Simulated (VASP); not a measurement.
# Al (Im-3m) in VASP: single point with r2SCAN

Aim: the single point of Al with r2SCAN.

All numbers are computed with VASP 6.6.1; they aren't measurements. Logs are shortened: lines on timing, memory, paths and dates and some standing lists are left out, and cuts for length are marked.

### 1 The cell of the first run

Symmetry: Im-3m, No. 229, cubic system. The conventional cell has a = 3.189 Å, b = 3.189 Å, c = 3.189 Å, α = 90.00°, β = 90.00°, γ = 90.00°. Al (site symmetry m-3m) has 14 Al at 2.76 to 3.19 Å within 3.6 Å.

This isn't the form of Al at room conditions, which is fcc.

### 2 Single point, r2SCAN

The input, POSCAR:

```
Al
1.0
    0.0000000000     -3.1887371512      0.0000000000
   -3.1887371512      0.0000000000      0.0000000000
    0.0000000000      0.0000000000     -3.1887371512
Al
2
Direct
    0.5000000000      0.5000000000      0.5000000000
    0.0000000000      0.0000000000      0.0000000000
```

The input, INCAR.step1:

```
SYSTEM = Al
PREC = Accurate
ENCUT = 520
ISMEAR = 0
SIGMA = 0.15
LREAL = .False.
LASPH = .True.
NELM = 80
NBANDS = 10
GGA = PE
ALGO = Normal
EDIFF = 1E-4
LWAVE = .True.
LCHARG = .False.
```

The input, INCAR.step2:

```
SYSTEM = Al
PREC = Accurate
ENCUT = 520
EDIFF = 1E-7
ISMEAR = 0
SIGMA = 0.15
LREAL = .False.
LASPH = .True.
NELM = 80
ALGO = Normal
ISIF = 2
LWAVE = .False.
LCHARG = .False.
METAGGA = R2SCAN
LMIXTAU = .True.
NBANDS = 10
ISTART = 1
```

The input, KPOINTS:

```
Automatic mesh
0
Gamma
  18 18 18
  0 0 0
```

Potentials or basis: VASP PAW PBE potentials, release 64 (Al).

The run is started by

```bash
cat potpaw_PBE.64/Al/POTCAR > POTCAR
cp INCAR.step1 INCAR
mpirun -np 1 vasp_std > vasp.out
cp INCAR.step2 INCAR
mpirun -np 1 vasp_std > vasp.out
```

OUTCAR:

```text
SYSTEM = Al
   PREC = Accurate
   ENCUT = 520
   EDIFF = 1E-7
   ISMEAR = 0
   LREAL = .False.
   LASPH = .True.
   NELM = 80
   ISIF = 2
   METAGGA = R2SCAN
   ISTART = 1

 ion  position               nearest neighbor table
   1  0.500  0.500  0.500-   2 2.76   2 2.76   2 2.76   2 2.76   2 2.76   2 2.76   2 2.76   2 2.76

   2  0.000  0.000  0.000-   1 2.76   1 2.76   1 2.76   1 2.76   1 2.76   1 2.76   1 2.76   1 2.76

  LATTYP: Found a simple cubic cell.
 ALAT       =     3.1887371512

  Lattice vectors:

 A1 = (   0.0000000000,  -3.1887371512,   0.0000000000)
 A2 = (  -3.1887371512,   0.0000000000,   0.0000000000)
 A3 = (   0.0000000000,   0.0000000000,  -3.1887371512)

Analysis of symmetry for initial positions (statically):
=====================================================================
 Subroutine PRICEL returns following result:

  LATTYP: Found a body centered cubic cell.
 ALAT       =     3.1887371512

  Lattice vectors:

 A1 = (  -1.5943685756,  -1.5943685756,   1.5943685756)
 A2 = (  -1.5943685756,   1.5943685756,  -1.5943685756)
 A3 = (   1.5943685756,  -1.5943685756,  -1.5943685756)

   2 primitive cells build up your supercell.

 Routine SETGRP: Setting up the symmetry group for a
 simple cubic supercell.

 Subroutine GETGRP returns: Found 48 space group operations
 (whereof 48 operations were pure point group operations)
 out of a pool of 48 trial point group operations.

The static configuration has the point symmetry O_h .

Analysis of symmetry for dynamics (positions and initial velocities):
=====================================================================
 Subroutine PRICEL returns following result:

  LATTYP: Found a body centered cubic cell.
 ALAT       =     3.1887371512

  Lattice vectors:

 A1 = (  -1.5943685756,  -1.5943685756,   1.5943685756)
 A2 = (  -1.5943685756,   1.5943685756,  -1.5943685756)
 A3 = (   1.5943685756,  -1.5943685756,  -1.5943685756)

   2 primitive cells build up your supercell.

 Routine SETGRP: Setting up the symmetry group for a
 simple cubic supercell.

 Subroutine GETGRP returns: Found 48 space group operations
 (whereof 48 operations were pure point group operations)
 out of a pool of 48 trial point group operations.

The dynamic configuration has the point symmetry O_h .

 Subroutine INISYM returns: Found 48 space group operations
 (whereof 48 operations are pure point group operations),
 and found     2 'primitive' translations

----------------------------------------------------------------------------------------

                                     Primitive cell

  volume of cell :      16.2116

  direct lattice vectors                    reciprocal lattice vectors
    -1.594368576 -1.594368576  1.594368576    -0.313603772 -0.313603772  0.000000000
    -1.594368576  1.594368576 -1.594368576    -0.313603772  0.000000000 -0.313603772
     1.594368576 -1.594368576 -1.594368576     0.000000000 -0.313603772 -0.313603772

  length of vectors
     2.761527379  2.761527379  2.761527379     0.443502708  0.443502708  0.443502708

  position of ions in fractional coordinates (direct lattice)
     0.000000000  1.000000000  0.000000000

  ion indices of the primitive-cell ions
   primitive index   ion index
                 1           1

----------------------------------------------------------------------------------------

 KPOINTS: Automatic mesh

Automatic generation of k-mesh.
 Grid dimensions read from file:
 generate k-points for:   18   18   18

 Generating k-lattice:

  Cartesian coordinates                     Fractional coordinates (reciprocal lattice)
     0.000000000 -0.017422432  0.000000000     0.055555556  0.000000000  0.000000000
    -0.017422432  0.000000000  0.000000000     0.000000000  0.055555556  0.000000000
     0.000000000  0.000000000 -0.017422432     0.000000000  0.000000000  0.055555556

  Length of vectors
     0.017422432  0.017422432  0.017422432

  Shift w.r.t. Gamma in fractional coordinates (k-lattice)
     0.000000000  0.000000000  0.000000000

 Subroutine IBZKPT returns following result:
 ===========================================

 Found    220 irreducible k-points:

 Following reciprocal coordinates:
            Coordinates               Weight
  0.000000  0.000000  0.000000      1.000000
  0.055556  0.000000  0.000000      6.000000
  0.111111  0.000000  0.000000      6.000000
  0.166667  0.000000  0.000000      6.000000
  0.222222  0.000000  0.000000      6.000000
  0.277778  0.000000  0.000000      6.000000
[... 16 lines left out ...]
  0.277778  0.111111  0.000000     24.000000
  0.333333  0.111111  0.000000     24.000000
 [... further k-points ...]
   k-points           NKPTS =    220   k-points in BZ     NKDIM =    220   number of bands    NBANDS=     10
   number of dos      NEDOS =    301   number of ions     NIONS =      2
   total plane-waves  NPLWV =  13824
   dimension x,y,z NGX =    24 NGY =   24 NGZ =   24
   dimension x,y,z NGXF=    48 NGYF=   48 NGZF=   48
   ions per type =               2
   NGX,Y,Z   is equivalent  to a cutoff of  12.51, 12.51, 12.51 a.u.
   NGXF,Y,Z  is equivalent  to a cutoff of  25.02, 25.02, 25.02 a.u.
 SYSTEM =  Al
   PREC   = accura    normal or accurate (medium, high low for compatibility)
   ISTART =      1    job   : 0-new  1-cont  2-samecut
   ICHARG =      0    charge: 1-file 2-atom 10-const
   ISPIN  =      1    spin polarized calculation?
   LNONCOLLINEAR =      F non collinear calculations
   LSORBIT =      F    spin-orbit coupling
   LASPH  =      T    aspherical Exc in radial PAW
   ENCUT  =  520.0 eV  38.22 Ry    6.18 a.u.   5.93  5.93  5.93*2*pi/ulx,y,z
   NELM   =     80;   NELMIN=  2; NELMDL=  0     # of ELM steps
   EDIFF  = 0.1E-06   stopping-criterion for ELM
   LREAL  =      F    real-space projection
   EDIFFG = 0.1E-05   stopping-criterion for IOM
   NSW    =      0    number of steps for IOM
   IBRION =     -1    ionic relax: 0-MD 1-quasi-New 2-CG
   NFREE  =      0    steps in history (QN), initial steepest desc. (CG)
   ISIF   =      2    stress and relaxation
   ISYM   =      2    0-nonsym 1-usesym 2-fastsym
   POTIM  = 0.5000    time-step for ionic-motion
   TEBEG  =    0.0;   TEEND  =   0.0 temperature during run
   PSTRESS=    0.0 pullay stress
   NELECT =       6.0000    total number of electrons
   NUPDOWN=      -1.0000    fix difference up-down
   EMIN   =  10.00;   EMAX   =-10.00  energy-range for DOS
   EFERMI =   0.00;   METHOD = LEGACY
   ISMEAR =     0;   SIGMA  =   0.15  broadening in eV -4-tet -1-fermi 0-gaus
   EFERMI_NEDOS =   21; number of points for ismear=-14 and -15
   IALGO  =     38    algorithm
   IMIX   =      4    mixing-type and parameters
     AMIX     =   0.40;   BMIX     =  1.00
     AMIX_MAG =   1.60;   BMIX_MAG =  1.00
  volume/ion in A,a.u.               =      16.21       109.40
  Fermi-wavevector in a.u.,A,eV,Ry     =   0.932910  1.762945 11.841443  0.870322
  Thomas-Fermi vector in A             =   2.059557
   LORBIT       =      0    0 simple, 1 ext, 2 COOP (PROOUT), +10 PAW based schemes
   METAGGA = R2SCAN    functional components
   LHFCALC =     F    Hartree Fock is set to
   AEXX    =    0.0000 exact exchange contribution
   IVDW    =     0    specifies the selected vdW correction
   LEPSILON=     F    determine dielectric tensor
   LRPA    =     F    only Hartree local field effects (RPA)
 non-spin polarized calculation
 Gauss-broadening in eV      SIGMA  =   0.15
  energy-cutoff  :      520.00
  volume of cell :       32.42
 maximum number of plane-waves:       912
 NGX is ok and might be reduce to    24

 number of electron       6.0000000 magnetization

 Free energy of the ion-electron system (eV)
  ---------------------------------------------------
  ext. energy  EPLUGINS =         0.00000000
  ---------------------------------------------------
  free energy    TOTEN  =       -13.25481150 eV

  energy without entropy =      -13.24584174  energy(sigma->0) =      -13.25032662

 E-fermi :   8.2455     XC(G=0): -10.9876

 val. band max:        8.2447112073   @ k =   0.3333   0.1667   0.1667
 cond. band min:       8.2567473812   @ k =   0.3333   0.1667   0.0000
 fundamental gap:      0.0120361739
 Fermi energy:         8.2454567990

 k-point     1 :       0.0000    0.0000    0.0000
  band No.  band energies     occupation
      1      -3.7685      2.00000
      2      10.2542      0.00000
      3      10.2542      0.00000
      4      10.2542      0.00000
      5      11.1567      0.00000
      6      11.1567      0.00000
      7      14.9188      0.00000
      8      22.3622      0.00000
      9      22.3622      0.00000
     10      22.3622      0.00000

 k-point     2 :       0.0556    0.0000    0.0000
  band No.  band energies     occupation
      1      -3.7207      2.00000
      2       9.2502      0.00000
      3      10.2959      0.00000
      4      10.2959      0.00000
      5      11.2049      0.00000
      6      12.0541      0.00000
      7      15.1464      0.00000
      8      21.7962      0.00000
      9      21.7962      0.00000
     10      22.4089      0.00000

 k-point     3 :       0.1111    0.0000    0.0000
  band No.  band energies     occupation
      1      -3.5773      2.00000
      2       7.9015      1.99882
      3      10.4209      0.00000
      4      10.4209      0.00000
      5      11.3496      0.00000
      6      13.0097      0.00000
      7      15.9017      0.00000
      8      20.7150      0.00000
      9      20.7150      0.00000
     10      22.5488      0.00000
[... 248 lines left out ...]
 k-point    23 :       0.2778    0.1111    0.0000
  band No.  band energies     occupation
      1      -2.3882      2.00000
      2       4.2619      2.00000
      3       9.0867      0.00000
      4      11.4644      0.00000
      5      13.4941      0.00000
      6      15.3615      0.00000
      7      16.2386      0.00000
      8      17.4650      0.00000
      9      20.0086      0.00000
     10      20.6860      0.00000

 k-point    24 :       0.3333    0.1111    0.0000
  band No.  band energies     occupation
      1      -1.8682      2.00000
      2       3.1347      2.00000
      3       9.5693      0.00000
      4      11.9241      0.00000
      5      14.0164      0.00000
      6      14.2881      0.00000
      7      16.4329      0.00000
      8      16.7658      0.00000
      9      18.9369      0.00000
     10      21.0908      0.00000

 [... further k-points ...]

------------------------ aborting loop because EDIFF is reached ----------------------------------------

  FORCE on cell =-STRESS in cart. coord.  units (eV):
  Direction    XX          YY          ZZ          XY          YZ          ZX
  --------------------------------------------------------------------------------------
  -------------------------------------------------------------------------------------
  Total       -0.0778986     -0.0778986     -0.0778986     -0.0000000     -0.0000000      0.0000000
  in kB       -3.8493183     -3.8493183     -3.8493183     -0.0000000     -0.0000000      0.0000000
  external PRESSURE =      -3.8493183 kB  Pullay stress =       0.0000000 kB

 VOLUME and BASIS-vectors are now :
 -----------------------------------------------------------------------------
  energy-cutoff  :      520.00
  volume of cell :       32.42
      direct lattice vectors                 reciprocal lattice vectors
     0.000000000 -3.188737151  0.000000000     0.000000000 -0.313603772  0.000000000
    -3.188737151  0.000000000  0.000000000    -0.313603772  0.000000000  0.000000000
     0.000000000  0.000000000 -3.188737151     0.000000000  0.000000000 -0.313603772

 POSITION                                       TOTAL-FORCE (eV/Angst)
 -----------------------------------------------------------------------------------
     -1.59437     -1.59437     -1.59437         0.000000      0.000000      0.000000
      0.00000      0.00000      0.00000        -0.000000     -0.000000     -0.000000
 -----------------------------------------------------------------------------------
    total drift:                                0.000000      0.000000      0.000000

  FREE ENERGIE OF THE ION-ELECTRON SYSTEM (eV)
  ---------------------------------------------------
  free  energy   TOTEN  =       -13.2548114959 eV

  energy  without entropy=      -13.2458417373  energy(sigma->0) =      -13.25032662
```

It took 2.5 min on 1 thread of Oxide Virtual Turin-like, shared host; peak memory 0.15 GiB.

Results:

| Quantity | Value |
| --- | --- |
| Free energy | -13.2548 eV |
| Pressure | -0.4 GPa |
| Band gap on the k mesh | zero (bands 3 and 4 overlap by 9.45 eV) |

Caveat: the PAW data sets were made with another functional, which shifts forces and pressure a little.
